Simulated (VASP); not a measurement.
# TaN (P6/mmm) in VASP: further runs

The runs below take TaN through single point, with PBEsol.

Program: VASP 6.6.1. These are calculated values, not measurements. Logs are shortened: lines on timing, memory, paths and dates and some standing lists are left out, and cuts for length are marked.

## 1. The cell of the first run

The structure is hexagonal, space group P6/mmm (No. 191). The conventional cell has a = 5.191 Å, b = 5.191 Å, c = 2.908 Å, α = 90.00°, β = 90.00°, γ = 120.00°. Ta (site symmetry 6/mmm) has 6 N at 2.60 Å and 14 Ta at 2.91 to 3.33 Å within 3.4 Å. Within 3.0 Å of Ta (site symmetry -6m2) lie 6 N at 2.09 Å and 5 Ta at 2.91 to 3.00 Å. N (site symmetry mmm) has 6 Ta at 2.09 to 2.60 Å and 6 N at 2.60 to 2.91 Å within 3.0 Å.

## 2. Single point, PBEsol

The input, INCAR:

```
SYSTEM = TaN
ALGO     = Normal         ! electronic algorithm
EDIFF    = 1E-6           ! SCF threshold, eV
ENCUT    = 600            ! plane-wave cutoff, eV
GGA      = PS             ! functional
GGA_COMPAT= .False.      
ISIF     = 2              ! what is computed and relaxed
ISMEAR   = 1              ! smearing method
LASPH    = .True.         ! aspherical terms in the spheres
LCHARG   = .False.        ! write CHGCAR
LREAL    = .False.        ! projectors in reciprocal space
LWAVE    = .False.        ! write WAVECAR
NBANDS   = 33             ! bands
NELM     = 120            ! most SCF steps
PREC     = Accurate       ! precision mode
SIGMA    = 0.1            ! smearing width, eV
```

The input, KPOINTS:

```
k-points
0
Gamma
  5 5 8
  0 0 0
```

The input, POSCAR:

```
TaN
1.0
    5.1910000000      0.0000000000      0.0000000000
   -2.5955000000      4.4955378700      0.0000000000
    0.0000000000      0.0000000000      2.9080000000
Ta N
3 3
Direct
    0.0000000000      0.0000000000      0.0000000000
    0.3333333300      0.6666666700      0.5000000000
    0.6666666700      0.3333333300      0.5000000000
    0.5000000000      0.0000000000      0.0000000000
    0.5000000000      0.5000000000      0.0000000000
    0.0000000000      0.5000000000      0.0000000000
```

Potentials or basis: VASP PAW PBE potentials, release 64 (Ta_pv, N).

On the command line:

```sh
cat potpaw_PBE.64/Ta_pv/POTCAR potpaw_PBE.64/N/POTCAR > POTCAR
mpirun -np 1 vasp_std > vasp.out
```

OUTCAR:

```text
SYSTEM = TaN
   EDIFF = 1E-6
   ENCUT = 600
   GGA = PS
   ISIF = 2
   ISMEAR = 1
   LASPH = .True.
   LREAL = .False.
   NELM = 120
   PREC = Accurate

 ion  position               nearest neighbor table
   1  0.000  0.000  0.000-   5 2.60   6 2.60   6 2.60   5 2.60   4 2.60   4 2.60   3 3.33   3 3.33
                             2 3.33   2 3.33   2 3.33   3 3.33   2 3.33   3 3.33   2 3.33   3 3.33
   2  0.333  0.667  0.500-   4 2.09   4 2.09   6 2.09   6 2.09   5 2.09   5 2.09   3 3.00   3 3.00
                             3 3.00   1 3.33   1 3.33   1 3.33   1 3.33   1 3.33   1 3.33
   3  0.667  0.333  0.500-   4 2.09   4 2.09   6 2.09   6 2.09   5 2.09   5 2.09   2 3.00   2 3.00
                             2 3.00   1 3.33   1 3.33   1 3.33   1 3.33   1 3.33   1 3.33
   4  0.500  0.000  0.000-   2 2.09   3 2.09   2 2.09   3 2.09   1 2.60   1 2.60
   5  0.500  0.500  0.000-   2 2.09   3 2.09   2 2.09   3 2.09   1 2.60   1 2.60
   6  0.000  0.500  0.000-   2 2.09   3 2.09   2 2.09   3 2.09   1 2.60   1 2.60

  LATTYP: Found a hexagonal cell.
 ALAT       =     5.1910000000
 C/A-ratio  =     0.5602003468

  Lattice vectors:

 A1 = (   5.1910000000,   0.0000000000,   0.0000000000)
 A2 = (  -2.5955000000,   4.4955378700,   0.0000000000)
 A3 = (   0.0000000000,   0.0000000000,   2.9080000000)

Analysis of symmetry for initial positions (statically):
=====================================================================
 Subroutine PRICEL returns:
 Original cell was already a primitive cell.

 Routine SETGRP: Setting up the symmetry group for a
 hexagonal supercell.

 Subroutine GETGRP returns: Found 24 space group operations
 (whereof 24 operations were pure point group operations)
 out of a pool of 24 trial point group operations.

The static configuration has the point symmetry D_6h.

Analysis of symmetry for dynamics (positions and initial velocities):
=====================================================================
 Subroutine PRICEL returns:
 Original cell was already a primitive cell.

 Routine SETGRP: Setting up the symmetry group for a
 hexagonal supercell.

 Subroutine GETGRP returns: Found 24 space group operations
 (whereof 24 operations were pure point group operations)
 out of a pool of 24 trial point group operations.

The dynamic configuration has the point symmetry D_6h.

 Subroutine INISYM returns: Found 24 space group operations
 (whereof 24 operations are pure point group operations),
 and found     1 'primitive' translations

[... 100 lines left out ...]
   NELM   =    120;   NELMIN=  2; NELMDL= -5     # of ELM steps
   EDIFF  = 0.1E-05   stopping-criterion for ELM
   LREAL  =      F    real-space projection
   EDIFFG = 0.1E-04   stopping-criterion for IOM
   NSW    =      0    number of steps for IOM
   IBRION =     -1    ionic relax: 0-MD 1-quasi-New 2-CG
   NFREE  =      0    steps in history (QN), initial steepest desc. (CG)
   ISIF   =      2    stress and relaxation
   ISYM   =      2    0-nonsym 1-usesym 2-fastsym
   POTIM  = 0.5000    time-step for ionic-motion
   TEBEG  =    0.0;   TEEND  =   0.0 temperature during run
   PSTRESS=    0.0 pullay stress
   NELECT =      48.0000    total number of electrons
   NUPDOWN=      -1.0000    fix difference up-down
   EMIN   =  10.00;   EMAX   =-10.00  energy-range for DOS
   EFERMI =   0.00;   METHOD = LEGACY
   ISMEAR =     1;   SIGMA  =   0.10  broadening in eV -4-tet -1-fermi 0-gaus
   EFERMI_NEDOS =   21; number of points for ismear=-14 and -15
   IALGO  =     38    algorithm
   IMIX   =      4    mixing-type and parameters
     AMIX     =   0.40;   BMIX     =  1.00
     AMIX_MAG =   1.60;   BMIX_MAG =  1.00
  volume/ion in A,a.u.               =      11.31        76.33
  Fermi-wavevector in a.u.,A,eV,Ry     =   1.458634  2.756418 28.947918  2.127612
  Thomas-Fermi vector in A             =   2.575295
   LORBIT       =      0    0 simple, 1 ext, 2 COOP (PROOUT), +10 PAW based schemes
   GGA     = PS    functional components
   LHFCALC =     F    Hartree Fock is set to
   AEXX    =    0.0000 exact exchange contribution
   IVDW    =     0    specifies the selected vdW correction
   LEPSILON=     F    determine dielectric tensor
   LRPA    =     F    only Hartree local field effects (RPA)
 non-spin polarized calculation
 Methfessel and Paxton  Order N= 1 SIGMA  =   0.10
  energy-cutoff  :      600.00
  volume of cell :       67.86
 maximum number of plane-waves:      2304
 NGX is ok and might be reduce to    42

 number of electron      48.0000002 magnetization

 Free energy of the ion-electron system (eV)
  ---------------------------------------------------
  ext. energy  EPLUGINS =         0.00000000
  ---------------------------------------------------
  free energy    TOTEN  =       -68.71964400 eV

  energy without entropy =      -68.71777529  energy(sigma->0) =      -68.71902109

 E-fermi :   8.0463     XC(G=0): -13.1949

 val. band max:        8.0263272474   @ k =   0.0000   0.0000   0.3750
 cond. band min:       8.0860444020   @ k =   0.2000   0.0000   0.2500
 fundamental gap:      0.0597171546
 Fermi energy:         8.0463475497

 k-point     1 :       0.0000    0.0000    0.0000
  band No.  band energies     occupation
      1     -28.1072      2.00000
      2     -28.1072      2.00000
      3     -27.7171      2.00000
      4     -27.7171      2.00000
      5     -27.4965      2.00000
      6     -27.3864      2.00000
[... 853 lines left out ...]
     32      11.9872      0.00000
     33      13.4021      0.00000

 [... further k-points ...]
[... 5 lines left out ...]
  --------------------------------------------------------------------------------------
  -------------------------------------------------------------------------------------
  Total        0.7052239      0.7052239      0.8056880      0.0000000      0.0000000      0.0000000
  in kB       16.6498570     16.6498570     19.0217453      0.0000000      0.0000000      0.0000000
  external PRESSURE =      17.4404864 kB  Pullay stress =       0.0000000 kB

 VOLUME and BASIS-vectors are now :
 -----------------------------------------------------------------------------
  energy-cutoff  :      600.00
  volume of cell :       67.86
      direct lattice vectors                 reciprocal lattice vectors
     5.191000000  0.000000000  0.000000000     0.192641110  0.111221397  0.000000000
    -2.595500000  4.495537870  0.000000000     0.000000000  0.222442793  0.000000000
     0.000000000  0.000000000  2.908000000     0.000000000  0.000000000  0.343878955

 POSITION                                       TOTAL-FORCE (eV/Angst)
 -----------------------------------------------------------------------------------
      0.00000      0.00000      0.00000        -0.000000      0.000000     -0.000000
     -0.00000      2.99703      1.45400        -0.000000      0.000000      0.000000
      2.59550      1.49851      1.45400         0.000000     -0.000000     -0.000000
      2.59550      0.00000      0.00000        -0.000000      0.000000     -0.000000
      1.29775      2.24777      0.00000        -0.000000      0.000000     -0.000000
     -1.29775      2.24777      0.00000        -0.000000      0.000000     -0.000000
 -----------------------------------------------------------------------------------
    total drift:                                0.000000     -0.000000     -0.000000

  FREE ENERGIE OF THE ION-ELECTRON SYSTEM (eV)
  ---------------------------------------------------
  free  energy   TOTEN  =       -68.7196439953 eV

  energy  without entropy=      -68.7177752899  energy(sigma->0) =      -68.71902109
```

stdout:

```text
POSCAR found type information on POSCAR TaN
 POSCAR found :  2 types and       6 ions
 scaLAPACK will be used
 -----------------------------------------------------------------------------
|                                                                             |
|                                                                             |
|     You enforced a specific xc type in the INCAR file but a different       |
|     I HOPE YOU KNOW WHAT YOU ARE DOING!                                     |
|                                                                             |
 -----------------------------------------------------------------------------

 LDA part: xc-table for (Slater+PW92), standard interpolation
 POSCAR, INCAR and KPOINTS ok, starting setup
 FFT: planning ... GRIDC
 FFT: planning ... GRID_SOFT
 FFT: planning ... GRID
 WAVECAR not read
 entering main loop
```

Wall time 49 s (1 thread of Intel Xeon 8481C, shared host); peak memory 0.23 GiB.

What came out:

```
Free energy            : -68.7196 eV
Pressure               : 1.7 GPa
Band gap on the k mesh : zero (bands 24 and 25 overlap by 2.15 eV)
```

Stress tensor (GPa, compression positive):
```
1.66 0.00 0.00
0.00 1.66 0.00
0.00 0.00 1.90
```

Caveat: the PAW data sets were made with another functional, which shifts forces and pressure a little; spin-orbit coupling is left out, which moves the levels of the heavy elements.

## 3. Single point, PBEsol

The input, INCAR:

```
SYSTEM = TaN
ALGO = Normal
EDIFF = 1E-6
ENCUT = 600
GGA = PS
GGA_COMPAT = .FALSE.
ISIF = 2
ISMEAR = 1
LASPH = .TRUE.
LCHARG = .FALSE.
LREAL = .FALSE.
LWAVE = .FALSE.
NBANDS = 33
NELM = 120
PREC = Accurate
SIGMA = 0.1
```

The input, KPOINTS:

```
k-points
0
G
  3 3 4
  0 0 0
```

POSCAR is that of step 2.

Potentials or basis: VASP PAW PBE potentials, release 64 (Ta_pv, N).

On the command line:

```sh
cat potpaw_PBE.64/Ta_pv/POTCAR potpaw_PBE.64/N/POTCAR > POTCAR
mpirun -np 1 vasp_std > vasp.out
```

It took 28 s on 1 thread of Intel Xeon (Emerald Rapids), shared host; peak memory 0.2 GiB.

The run converged. Its results:

```
Free energy            : -68.5783 eV
Pressure               : 1.7 GPa
Band gap on the k mesh : zero (bands 24 and 25 overlap by 2.14 eV)
```

Stress tensor (GPa, compression positive):
```
-0.33  0.00  0.00
 0.00 -0.33  0.00
 0.00  0.00  5.73
```

Levels at points of the mesh, in eV from the Fermi level:
| k point | band 20 | band 21 | band 22 | band 23 | band 24 | band 25 | band 26 | band 27 | band 28 | band 29 |
| --- | --- | --- | --- | --- | --- | --- | --- | --- | --- | --- |
| (0.00, 0.00, 0.00) | -2.58 | -2.58 | -2.04 | -1.68 | -0.89 | -0.89 | 1.18 | 1.18 | 1.61 | 2.56 |
| (0.00, 0.00, 0.50) | -3.32 | -2.67 | -2.67 | -1.46 | 1.25 | 1.25 | 1.90 | 2.14 | 2.93 | 2.93 |

Caveat: the k points lie up to 0.54 Å⁻¹ apart, too coarse for converged energies and pressures of a metal; the PAW data sets were made with another functional, which shifts forces and pressure a little; spin-orbit coupling is left out, which moves the levels of the heavy elements.

## 4. Single point, PBEsol

The input, INCAR:

```
ALGO     = Normal         # electronic algorithm
EDIFF    = 1E-6           # SCF threshold, eV
ENCUT    = 600            # plane-wave cutoff, eV
GGA      = PS             # functional
GGA_COMPAT= F            
ISIF     = 2              # what is computed and relaxed
ISMEAR   = 1              # smearing method
LASPH    = T              # aspherical terms in the spheres
LCHARG   = F              # write CHGCAR
LREAL    = F              # projectors in reciprocal space
LWAVE    = F              # write WAVECAR
NBANDS   = 33             # bands
NELM     = 120            # most SCF steps
PREC     = Accurate       # precision mode
SIGMA    = 0.1            # smearing width, eV
```

The input, KPOINTS:

```
k-points
0
Gamma
  2 2 3
```

POSCAR is that of step 3.

Potentials or basis: VASP PAW PBE potentials, release 64 (Ta_pv, N).

On the command line:

```sh
cat potpaw_PBE.64/Ta_pv/POTCAR potpaw_PBE.64/N/POTCAR > POTCAR
mpirun -np 1 vasp_std > vasp.out
```

OUTCAR:

```text
EDIFF = 1E-6
   ENCUT = 600
   GGA = PS
   ISIF = 2
   ISMEAR = 1
   LASPH = T
   LREAL = F
   NELM = 120
   PREC = Accurate

 ion  position               nearest neighbor table
   1  0.000  0.000  0.000-   5 2.60   6 2.60   6 2.60   5 2.60   4 2.60   4 2.60   3 3.33   3 3.33
                             2 3.33   2 3.33   2 3.33   3 3.33   2 3.33   3 3.33   2 3.33   3 3.33
   2  0.333  0.667  0.500-   4 2.09   4 2.09   6 2.09   6 2.09   5 2.09   5 2.09   3 3.00   3 3.00
                             3 3.00   1 3.33   1 3.33   1 3.33   1 3.33   1 3.33   1 3.33
   3  0.667  0.333  0.500-   4 2.09   4 2.09   6 2.09   6 2.09   5 2.09   5 2.09   2 3.00   2 3.00
                             2 3.00   1 3.33   1 3.33   1 3.33   1 3.33   1 3.33   1 3.33
   4  0.500  0.000  0.000-   2 2.09   3 2.09   2 2.09   3 2.09   1 2.60   1 2.60
   5  0.500  0.500  0.000-   2 2.09   3 2.09   2 2.09   3 2.09   1 2.60   1 2.60
   6  0.000  0.500  0.000-   2 2.09   3 2.09   2 2.09   3 2.09   1 2.60   1 2.60

  LATTYP: Found a hexagonal cell.
 ALAT       =     5.1910000000
 C/A-ratio  =     0.5602003468

  Lattice vectors:

 A1 = (   5.1910000000,   0.0000000000,   0.0000000000)
 A2 = (  -2.5955000000,   4.4955378700,   0.0000000000)
[... 168 lines left out ...]
 fundamental gap:      0.9455523692
 Fermi energy:         7.3347206738

 k-point     1 :       0.0000    0.0000    0.0000
  band No.  band energies     occupation
      1     -28.1173      2.00000
      2     -28.1173      2.00000
      3     -27.7921      2.00000
      4     -27.7921      2.00000
      5     -27.5499      2.00000
      6     -27.5090      2.00000
[... 133 lines left out ...]
     32      11.5154      0.00000
     33      13.1572      0.00000

------------------------ aborting loop because EDIFF is reached ----------------------------------------

  FORCE on cell =-STRESS in cart. coord.  units (eV):
  Direction    XX          YY          ZZ          XY          YZ          ZX
  --------------------------------------------------------------------------------------
  -------------------------------------------------------------------------------------
  Total        1.0757047      1.0757047     -0.4036531      0.0000000     -0.0000000      0.0000000
  in kB       25.3966576     25.3966576     -9.5299766      0.0000000     -0.0000000      0.0000000
  external PRESSURE =      13.7544462 kB  Pullay stress =       0.0000000 kB

 VOLUME and BASIS-vectors are now :
 -----------------------------------------------------------------------------
  energy-cutoff  :      600.00
  volume of cell :       67.86
      direct lattice vectors                 reciprocal lattice vectors
     5.191000000  0.000000000  0.000000000     0.192641110  0.111221397  0.000000000
    -2.595500000  4.495537870  0.000000000     0.000000000  0.222442793  0.000000000
     0.000000000  0.000000000  2.908000000     0.000000000  0.000000000  0.343878955

 POSITION                                       TOTAL-FORCE (eV/Angst)
 -----------------------------------------------------------------------------------
      0.00000      0.00000      0.00000         0.000000      0.000000      0.000000
     -0.00000      2.99703      1.45400         0.000000     -0.000000     -0.000000
      2.59550      1.49851      1.45400        -0.000000      0.000000      0.000000
      2.59550      0.00000      0.00000         0.000000      0.000000      0.000000
      1.29775      2.24777      0.00000         0.000000      0.000000      0.000000
     -1.29775      2.24777      0.00000         0.000000      0.000000      0.000000
 -----------------------------------------------------------------------------------
    total drift:                                0.000000     -0.000000     -0.000000

  FREE ENERGIE OF THE ION-ELECTRON SYSTEM (eV)
  ---------------------------------------------------
  free  energy   TOTEN  =       -68.7913495616 eV

  energy  without entropy=      -68.7894045205  energy(sigma->0) =      -68.79070121
```

OSZICAR:

```text
N       E                     dE             d eps       ncg     rms          rms(c)
DAV:   1     0.466502484775E+03    0.46650E+03   -0.27784E+04   272   0.169E+03
DAV:   2    -0.462804551130E+02   -0.51278E+03   -0.48777E+03   298   0.474E+02
DAV:   3    -0.785211406101E+02   -0.32241E+02   -0.31572E+02   327   0.114E+02
DAV:   4    -0.792116857637E+02   -0.69055E+00   -0.68389E+00   336   0.158E+01
DAV:   5    -0.792264374596E+02   -0.14752E-01   -0.14744E-01   328   0.190E+00    0.465E+01
DAV:   6    -0.691435690729E+02    0.10083E+02   -0.44245E+01   334   0.381E+01    0.198E+01
DAV:   7    -0.689483407771E+02    0.19523E+00   -0.37522E+00   318   0.117E+01    0.106E+01
DAV:   8    -0.688261169623E+02    0.12222E+00   -0.68866E-01   302   0.507E+00    0.308E+00
DAV:   9    -0.687949964112E+02    0.31121E-01   -0.72771E-02   302   0.258E+00    0.575E-01
DAV:  10    -0.687930907654E+02    0.19056E-02   -0.49347E-02   334   0.118E+00    0.305E-01
DAV:  11    -0.687914245622E+02    0.16662E-02   -0.12685E-02   336   0.677E-01    0.962E-02
DAV:  12    -0.687913488467E+02    0.75716E-04   -0.53542E-04   336   0.149E-01    0.275E-02
DAV:  13    -0.687913497405E+02   -0.89382E-06   -0.28310E-05   336   0.320E-02    0.112E-02
DAV:  14    -0.687913495616E+02    0.17890E-06   -0.30914E-06   272   0.120E-02
   1 F= -.68791350E+02 E0= -.68790701E+02  d E =-.194504E-02
```

stdout:

```text
POSCAR found type information on POSCAR TaN
 POSCAR found :  2 types and       6 ions
 scaLAPACK will be used
 -----------------------------------------------------------------------------
|                                                                             |
|                                                                             |
|     You enforced a specific xc type in the INCAR file but a different       |
|     I HOPE YOU KNOW WHAT YOU ARE DOING!                                     |
|                                                                             |
 -----------------------------------------------------------------------------

 LDA part: xc-table for (Slater+PW92), standard interpolation
 POSCAR, INCAR and KPOINTS ok, starting setup
 FFT: planning ... GRIDC
 FFT: planning ... GRID_SOFT
 FFT: planning ... GRID
 WAVECAR not read
 entering main loop
```

It took 21 s on 1 thread of Intel Xeon 8481C, shared host; peak memory 0.19 GiB.

What came out:

```yaml
Free_energy: -68.7913 eV
Pressure: 1.4 GPa
Band_gap_on_the_k_mesh: zero (bands 24 and 25 overlap by 0.61 eV)
```

Stress tensor (GPa, compression positive):
```
 2.54  0.00  0.00
 0.00  2.54  0.00
 0.00  0.00 -0.95
```

Caveat: the k points lie up to 0.72 Å⁻¹ apart, too coarse for converged energies and pressures of a metal; the PAW data sets were made with another functional, which shifts forces and pressure a little; spin-orbit coupling is left out, which moves the levels of the heavy elements.

## 5. Summary

| k mesh | gap on the mesh (eV) | pressure (GPa) |
| --- | --- | --- |
| 5 × 5 × 8 | none | 1.7 |
| 3 × 3 × 4 | none | 1.7 |
| 2 × 2 × 3 | none | 1.4 |

Alike in all rows: task single point; level PBEsol; potentials or basis VASP PAW PBE potentials, release 64 (Ta_pv, N); no spin polarisation; cell as given; cutoff (eV) 600; smearing methfessel-paxton 0.1 eV.

Caveats: some runs use coarse meshes; the PAW data sets were made with another functional, which shifts forces and pressure a little; spin-orbit coupling is left out, which moves the levels of the heavy elements.

Total energies depend on the potentials used, so only differences within one code and one set of settings carry meaning.

The gap in the log of VASP goes by the Fermi energy; the results here count the filled bands.